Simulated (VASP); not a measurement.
# MgCd3Se3 (P6/mmm) in VASP: single point with PBE

Aim: the single point of MgCd3Se3 with PBE.

Everything below comes from runs of VASP 6.6.1. Logs are shortened: lines on timing, memory, paths and dates and some standing lists are left out, and cuts for length are marked.

## Step 1: The cell of the first run

Symmetry: P6/mmm, No. 191, hexagonal system. Conventional cell: a = 5.878 Å, b = 5.878 Å, c = 5.998 Å, α = 90.00°, β = 90.00°, γ = 120.00°. Within 3.9 Å of Mg (site symmetry 6/mmm) lie 6 Cd at 2.94 Å. Cd (site symmetry mmm) has 4 Cd at 2.94 Å and 2 Mg at 2.94 Å and 2 Se at 3.00 Å within 3.9 Å. Within 3.9 Å of Se (site symmetry mmm) lie 4 Se at 2.94 Å and 2 Cd at 3.00 Å.

The cell was generated, and may not be a known phase.

## Step 2: Single point, PBE

INCAR

```
SYSTEM = MgCd3Se3
ALGO = Normal ; EDIFF = 1E-6
ENCUT = 600 ; GGA = PE
GGA_COMPAT = .FALSE. ; ISIF = 2
ISMEAR = 0 ; LASPH = .TRUE.
LCHARG = .FALSE. ; LREAL = .FALSE.
LWAVE = .FALSE. ; NBANDS = 37
NELM = 120 ; PREC = Accurate
SIGMA = 0.2
```

KPOINTS

```
k-points
0
G
  3 3 3
  0 0 0
```

POSCAR

```
MgCd3Se3
1.0
    5.8781414159      0.0000000030      0.0000000000
   -2.9390707105      5.0906197917      0.0000000000
    0.0000000000      0.0000000000      5.9976017101
Mg Cd Se
1 3 3
Direct
    0.0000000000      0.0000000000      0.5000000000
    0.5000000000      0.0000000000      0.5000000000
    0.0000000000      0.5000000000      0.5000000000
    0.5000000000      0.5000000000      0.5000000000
    0.5000000000      0.0000000000      0.0000000000
    0.0000000000      0.5000000000      0.0000000000
    0.5000000000      0.5000000000      0.0000000000
```

Potentials or basis: VASP PAW PBE potentials, release 64 (Mg, Cd, Se).

Launch:

```
$ cat potpaw_PBE.64/Mg/POTCAR potpaw_PBE.64/Cd/POTCAR potpaw_PBE.64/Se/POTCAR > POTCAR
$ mpirun -np 1 vasp_std > vasp.out
```

OUTCAR:

```text
SYSTEM = MgCd3Se3
   EDIFF = 1E-6
   ENCUT = 600
   GGA = PE
   ISIF = 2
   ISMEAR = 0
   LASPH = .TRUE.
   LREAL = .FALSE.
   NELM = 120
   PREC = Accurate

 ion  position               nearest neighbor table
   1  0.000  0.000  0.500-   3 2.94   3 2.94   2 2.94   2 2.94   4 2.94   4 2.94
   2  0.500  0.000  0.500-   4 2.94   4 2.94   1 2.94   1 2.94   3 2.94   3 2.94   5 3.00   5 3.00

   3  0.000  0.500  0.500-   1 2.94   1 2.94   4 2.94   4 2.94   2 2.94   2 2.94   6 3.00   6 3.00

   4  0.500  0.500  0.500-   2 2.94   2 2.94   3 2.94   3 2.94   1 2.94   1 2.94   7 3.00   7 3.00

   5  0.500  0.000  0.000-   2 3.00   2 3.00
   6  0.000  0.500  0.000-   3 3.00   3 3.00
   7  0.500  0.500  0.000-   4 3.00   4 3.00

  LATTYP: Found a hexagonal cell.
 ALAT       =     5.8781414159
 C/A-ratio  =     1.0203228003

  Lattice vectors:

 A1 = (   5.8781414159,   0.0000000030,   0.0000000000)
 A2 = (  -2.9390707105,   5.0906197917,   0.0000000000)
 A3 = (   0.0000000000,   0.0000000000,   5.9976017101)

Analysis of symmetry for initial positions (statically):
=====================================================================
 Subroutine PRICEL returns:
 Original cell was already a primitive cell.

 Routine SETGRP: Setting up the symmetry group for a
 hexagonal supercell.

 Subroutine GETGRP returns: Found 24 space group operations
 (whereof 24 operations were pure point group operations)
 out of a pool of 24 trial point group operations.

The static configuration has the point symmetry D_6h.

Analysis of symmetry for dynamics (positions and initial velocities):
=====================================================================
 Subroutine PRICEL returns:
 Original cell was already a primitive cell.

 Routine SETGRP: Setting up the symmetry group for a
 hexagonal supercell.

 Subroutine GETGRP returns: Found 24 space group operations
 (whereof 24 operations were pure point group operations)
 out of a pool of 24 trial point group operations.

The dynamic configuration has the point symmetry D_6h.

 Subroutine INISYM returns: Found 24 space group operations
 (whereof 24 operations are pure point group operations),
 and found     1 'primitive' translations

----------------------------------------------------------------------------------------

                                     Primitive cell

  volume of cell :     179.4685

  direct lattice vectors                    reciprocal lattice vectors
     5.878141416  0.000000003  0.000000000     0.170121800  0.098219867  0.000000000
    -2.939070710  5.090619792  0.000000000    -0.000000000  0.196439734  0.000000000
     0.000000000  0.000000000  5.997601710     0.000000000  0.000000000  0.166733312

  length of vectors
     5.878141416  5.878141416  5.997601710     0.196439734  0.196439734  0.166733312

  position of ions in fractional coordinates (direct lattice)
     0.000000000  0.000000000  0.500000000
     0.500000000  1.000000000  0.500000000
     0.000000000  0.500000000  0.500000000
     0.500000000  0.500000000  0.500000000
     0.500000000  1.000000000  0.000000000
     0.000000000  0.500000000  0.000000000
     0.500000000  0.500000000  0.000000000

  ion indices of the primitive-cell ions
   primitive index   ion index
                 1           1
                 2           2
                 3           3
                 4           4
                 5           5
                 6           6
                 7           7

----------------------------------------------------------------------------------------

 KPOINTS: k-points

Automatic generation of k-mesh.
 Grid dimensions read from file:
 generate k-points for:    3    3    3

 Generating k-lattice:

  Cartesian coordinates                     Fractional coordinates (reciprocal lattice)
     0.056707267  0.032739956  0.000000000     0.333333333  0.000000000  0.000000000
    -0.000000000  0.065479911  0.000000000    -0.000000000  0.333333333  0.000000000
     0.000000000  0.000000000  0.055577771     0.000000000  0.000000000  0.333333333

  Length of vectors
     0.065479911  0.065479911  0.055577771

  Shift w.r.t. Gamma in fractional coordinates (k-lattice)
     0.000000000  0.000000000  0.000000000

 Subroutine IBZKPT returns following result:
 ===========================================

 Found      6 irreducible k-points:

 Following reciprocal coordinates:
            Coordinates               Weight
  0.000000  0.000000  0.000000      1.000000
  0.333333  0.000000  0.000000      6.000000
  0.333333  0.333333  0.000000      2.000000
  0.000000  0.000000  0.333333      2.000000
  0.333333  0.000000  0.333333     12.000000
  0.333333  0.333333  0.333333      4.000000
   k-points           NKPTS =      6   k-points in BZ     NKDIM =      6   number of bands    NBANDS=     37
   number of dos      NEDOS =    301   number of ions     NIONS =      7
   total plane-waves  NPLWV = 110592
   dimension x,y,z NGX =    48 NGY =   48 NGZ =   48
   dimension x,y,z NGXF=    96 NGYF=   96 NGZF=   96
   ions per type =               1   3   3
   NGX,Y,Z   is equivalent  to a cutoff of  13.58, 13.58, 13.30 a.u.
   NGXF,Y,Z  is equivalent  to a cutoff of  27.15, 27.15, 26.61 a.u.
 SYSTEM =  MgCd3Se3
   PREC   = accura    normal or accurate (medium, high low for compatibility)
   ISTART =      0    job   : 0-new  1-cont  2-samecut
   ICHARG =      2    charge: 1-file 2-atom 10-const
   ISPIN  =      1    spin polarized calculation?
   LNONCOLLINEAR =      F non collinear calculations
   LSORBIT =      F    spin-orbit coupling
   LASPH  =      T    aspherical Exc in radial PAW
   ENCUT  =  600.0 eV  44.10 Ry    6.64 a.u.  11.74 11.74 11.98*2*pi/ulx,y,z
   NELM   =    120;   NELMIN=  2; NELMDL= -5     # of ELM steps
   EDIFF  = 0.1E-05   stopping-criterion for ELM
   LREAL  =      F    real-space projection
   EDIFFG = 0.1E-04   stopping-criterion for IOM
   NSW    =      0    number of steps for IOM
   IBRION =     -1    ionic relax: 0-MD 1-quasi-New 2-CG
   NFREE  =      0    steps in history (QN), initial steepest desc. (CG)
   ISIF   =      2    stress and relaxation
   ISYM   =      2    0-nonsym 1-usesym 2-fastsym
   POTIM  = 0.5000    time-step for ionic-motion
   TEBEG  =    0.0;   TEEND  =   0.0 temperature during run
   PSTRESS=    0.0 pullay stress
   NELECT =      56.0000    total number of electrons
   NUPDOWN=      -1.0000    fix difference up-down
   EMIN   =  10.00;   EMAX   =-10.00  energy-range for DOS
   EFERMI =   0.00;   METHOD = LEGACY
   ISMEAR =     0;   SIGMA  =   0.20  broadening in eV -4-tet -1-fermi 0-gaus
   EFERMI_NEDOS =   21; number of points for ismear=-14 and -15
   IALGO  =     38    algorithm
   IMIX   =      4    mixing-type and parameters
     AMIX     =   0.40;   BMIX     =  1.00
     AMIX_MAG =   1.60;   BMIX_MAG =  1.00
  volume/ion in A,a.u.               =      25.64       173.02
  Fermi-wavevector in a.u.,A,eV,Ry     =   1.110388  2.098329 16.775458  1.232961
  Thomas-Fermi vector in A             =   2.246939
   LORBIT       =      0    0 simple, 1 ext, 2 COOP (PROOUT), +10 PAW based schemes
   GGA     = PE    functional components
   LHFCALC =     F    Hartree Fock is set to
   AEXX    =    0.0000 exact exchange contribution
   IVDW    =     0    specifies the selected vdW correction
   LEPSILON=     F    determine dielectric tensor
   LRPA    =     F    only Hartree local field effects (RPA)
 non-spin polarized calculation
 Gauss-broadening in eV      SIGMA  =   0.20
  energy-cutoff  :      600.00
  volume of cell :      179.47
 maximum number of plane-waves:      6029
 NGX is ok and might be reduce to    48

 number of electron      56.0000016 magnetization

 Free energy of the ion-electron system (eV)
  ---------------------------------------------------
  ext. energy  EPLUGINS =         0.00000000
  ---------------------------------------------------
  free energy    TOTEN  =       -13.28874356 eV

  energy without entropy =      -13.07386920  energy(sigma->0) =      -13.18130638

 E-fermi :   2.1235     XC(G=0):  -9.3553

 val. band max:        2.1044858212   @ k =   0.3333   0.0000   0.3333
 cond. band min:       2.1733467801   @ k =   0.3333   0.0000   0.3333
 fundamental gap:      0.0688609590
 Fermi energy:         2.1234732157

 k-point     1 :       0.0000    0.0000    0.0000
  band No.  band energies     occupation
      1     -11.9526      2.00000
      2      -9.5479      2.00000
      3      -9.5479      2.00000
      4      -7.1169      2.00000
      5      -6.8650      2.00000
      6      -6.8650      2.00000
[... 29 lines left out ...]
     36       7.2647      0.00000
     37       7.5705      0.00000

 k-point     2 :       0.3333    0.0000    0.0000
  band No.  band energies     occupation
      1     -11.5805      2.00000
      2     -10.2837      2.00000
      3      -9.5920      2.00000
      4      -6.9081      2.00000
      5      -6.7587      2.00000
      6      -6.5565      2.00000
[... 29 lines left out ...]
     36       7.9442      0.00000
     37       8.2961      0.00000

 k-point     3 :       0.3333    0.3333    0.0000
  band No.  band energies     occupation
      1     -10.9975      2.00000
      2     -10.9975      2.00000
      3      -9.6469      2.00000
      4      -6.6743      2.00000
      5      -6.5090      2.00000
      6      -6.5090      2.00000
[... 29 lines left out ...]
     36       8.4881      0.00000
     37       8.9546      0.00000

 k-point     4 :       0.0000    0.0000    0.3333
  band No.  band energies     occupation
      1     -11.9102      2.00000
      2      -9.4818      2.00000
      3      -9.4818      2.00000
      4      -7.1175      2.00000
      5      -6.8663      2.00000
      6      -6.8663      2.00000
[... 29 lines left out ...]
     36       6.4026      0.00000
     37       8.6982      0.00000

 k-point     5 :       0.3333    0.0000    0.3333
  band No.  band energies     occupation
      1     -11.5380      2.00000
      2     -10.2334      2.00000
      3      -9.5283      2.00000
      4      -6.9103      2.00000
      5      -6.7593      2.00000
      6      -6.5607      2.00000
[... 29 lines left out ...]
     36       7.6147      0.00000
     37       7.8935      0.00000

 k-point     6 :       0.3333    0.3333    0.3333
  band No.  band energies     occupation
      1     -10.9533      2.00000
      2     -10.9533      2.00000
      3      -9.5855      2.00000
      4      -6.6740      2.00000
      5      -6.5182      2.00000
      6      -6.5182      2.00000
[... 29 lines left out ...]
     36       6.3317      0.00000
     37       9.6247      0.00000

------------------------ aborting loop because EDIFF is reached ----------------------------------------

  FORCE on cell =-STRESS in cart. coord.  units (eV):
  Direction    XX          YY          ZZ          XY          YZ          ZX
  --------------------------------------------------------------------------------------
  -------------------------------------------------------------------------------------
  Total        0.3609610      0.3609610      0.0094008      0.0000000      0.0000000      0.0000000
  in kB        3.2224232      3.2224232      0.0839240      0.0000000      0.0000000      0.0000000
  external PRESSURE =       2.1762568 kB  Pullay stress =       0.0000000 kB

 VOLUME and BASIS-vectors are now :
 -----------------------------------------------------------------------------
  energy-cutoff  :      600.00
  volume of cell :      179.47
      direct lattice vectors                 reciprocal lattice vectors
     5.878141416  0.000000003  0.000000000     0.170121800  0.098219867  0.000000000
    -2.939070710  5.090619792  0.000000000    -0.000000000  0.196439734  0.000000000
     0.000000000  0.000000000  5.997601710     0.000000000  0.000000000  0.166733312

 POSITION                                       TOTAL-FORCE (eV/Angst)
 -----------------------------------------------------------------------------------
      0.00000      0.00000      2.99880        -0.000000      0.000000      0.000000
      2.93907      0.00000      2.99880        -0.000000      0.000000      0.000000
     -1.46954      2.54531      2.99880        -0.000000      0.000000      0.000000
      1.46954      2.54531      2.99880        -0.000000      0.000000      0.000000
      2.93907      0.00000      0.00000        -0.000000      0.000000      0.000000
     -1.46954      2.54531      0.00000         0.000000      0.000000      0.000000
      1.46954      2.54531      0.00000        -0.000000      0.000000      0.000000
 -----------------------------------------------------------------------------------
    total drift:                               -0.000000      0.000000     -0.000000

  FREE ENERGIE OF THE ION-ELECTRON SYSTEM (eV)
  ---------------------------------------------------
  free  energy   TOTEN  =       -13.2887435613 eV

  energy  without entropy=      -13.0738692027  energy(sigma->0) =      -13.18130638
```

It took 66 s on 1 thread of Intel Xeon (Emerald Rapids), shared host; peak memory 0.33 GiB.

What came out:

* Free energy: -13.2887 eV
* Pressure: 0.2 GPa
* Band gap on the k mesh: zero (bands 28 and 29 overlap by 0.57 eV)

Caveat: the k points lie up to 0.41 Å⁻¹ apart, too coarse for converged energies and pressures of a metal; semilocal functionals underestimate gaps, and a narrow one can read as zero.

The gap in the log of VASP goes by the Fermi energy; the results here count the filled bands.